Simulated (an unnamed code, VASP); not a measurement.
**Two plane-wave programs on ReF3**

File INCAR:

```
ALGO = Normal
EDIFF = 1E-6
ENCUT = 600
GGA = PE
GGA_COMPAT = F
ISIF = 2
ISMEAR = 0
ISPIN = 2
LASPH = T
LCHARG = T
LDAU = T
LDAUJ = 0 0
LDAUL = 2 -1
LDAUPRINT = 1
LDAUTYPE = 2
LDAUU = 2 0
LELF = T
LMAXMIX = 4
LORBIT = 11
LREAL = F
LVHAR = T
LWAVE = F
MAGMOM = 1.21 0.06 0.06 0.06
NBANDS = 26
NELM = 200
PREC = Accurate
SIGMA = 0.05
```

KPOINTS

```
k-points
0
Gamma
  8 8 8
```

Contents of POSCAR:

```
ReF3
1.0
    4.1633387120      0.0000000000      0.0000000000
    0.0000000000      4.1633387120      0.0000000000
    0.0000000000      0.0000000000      4.1633387120
Re F
1 3
Direct
    0.0000000000      0.0000000000      0.0000000000
    0.5000000000      0.0000000000      0.0000000000
    0.0000000000      0.0000000000      0.5000000000
    0.0000000000      0.5000000000      0.0000000000
```

Input for the unnamed code:

```yaml
crystal:
  lattice:
    - [4.163338712, 0.0, 0.0]
    - [0.0, 4.163338712, 0.0]
    - [0.0, 0.0, 4.163338712]
  atoms:
    - { symbol: Re, position: [0.0, 0.0, 0.0], spin: 1.19 }
    - { symbol: F, position: [0.5, 0.0, 0.0] }
    - { symbol: F, position: [0.0, 0.0, 0.5] }
    - { symbol: F, position: [0.0, 0.5, 0.0] }
basis:
  ecutwfc: 420
  ecutrho_ratio: 4
kpoints:
  mp_grid: { grid: [8, 8, 8] }
hamiltonian:
  xc: pbe
  hubbard:
    sites:
      - { species: Re, l: d, u_eff: 2.0, starting_ns: start.occupation_matrices }
    ns_hold: { iters: 6 }
scf:
  occupations: { method: gaussian, width: 0.05 }
  lower_state_search: "off"
output:
  forces: true
  stress: true
  eigenvalues: true
  populations: true
  hubbard: { sites: [{ species: Re, l: d }] }
  write_density: true
  write_potential: true
  elf: true
  volumetric_format: npy
magnetization:
  spin_polarized: true
```

Alike in both runs: task single point; functional PBE; k mesh 8 × 8 × 8; occupations gaussian, width 0.05 eV; collinear spin; Hubbard terms Re d U = 2.0 eV.

|  | VASP | unnamed code |
| --- | --- | --- |
| version | VASP 6.6.1 | unnamed code |
| potentials or method | VASP PAW PBE potentials, release 64 (Re, F) | scalar-relativistic, plane waves, PAW |
| plane-wave cutoff (eV) | 600 | 420 |
| valence electrons in the cell | 28 | 36 |

|  | VASP | unnamed code | unnamed code less VASP |
| --- | --- | --- | --- |
| gap on the k mesh at the Fermi level (eV) | none | none | - |
| pressure (GPa) | -7.2 | -3.4 | +3.75 |
| net moment per atom (μB) | 0.00 | 0.50 | +0.500 |
| size of the moment on the site where the two differ most (μB) | 0.00 | 1.10 | +1.097 |

The net moments are unlike, so the other rows may belong to different states. Site moments also hang on the region over which each program counts them. The programs project onto different local orbitals, so the same U acts differently, and such runs can settle in different states. A gap of «none» marks a metal or a gap that the smearing closes. VASP's potentials hold 28 valence electrons a cell and the unnamed code's 36, so a difference there can come from the potentials and not from the codes. The unnamed code's warnings: filled band counts differ across k points, symmetry narrowed by occupation matrices, xc potential rough in thin density.

Neither program's run includes spin-orbit coupling.

How long it took:

|  | unnamed code | VASP |
| --- | --- | --- |
| wall time | 11 s | not given |
| run on | 2 threads | 1 core |
| processor | Arm Neoverse V2 | Intel Xeon 6975P-C (Granite Rapids) |
| launch command | `dft run input.yaml --threads 2 --pin off --max-ram 2662MiB --backend cpu --events-out ev --progress --plain --runs-dir out` | `mpirun -np 1 vasp_std > vasp.out` |

Each time is that of a single run on a shared host, so it is rough. A time includes anything else that the run computed. The unnamed code was a development build.
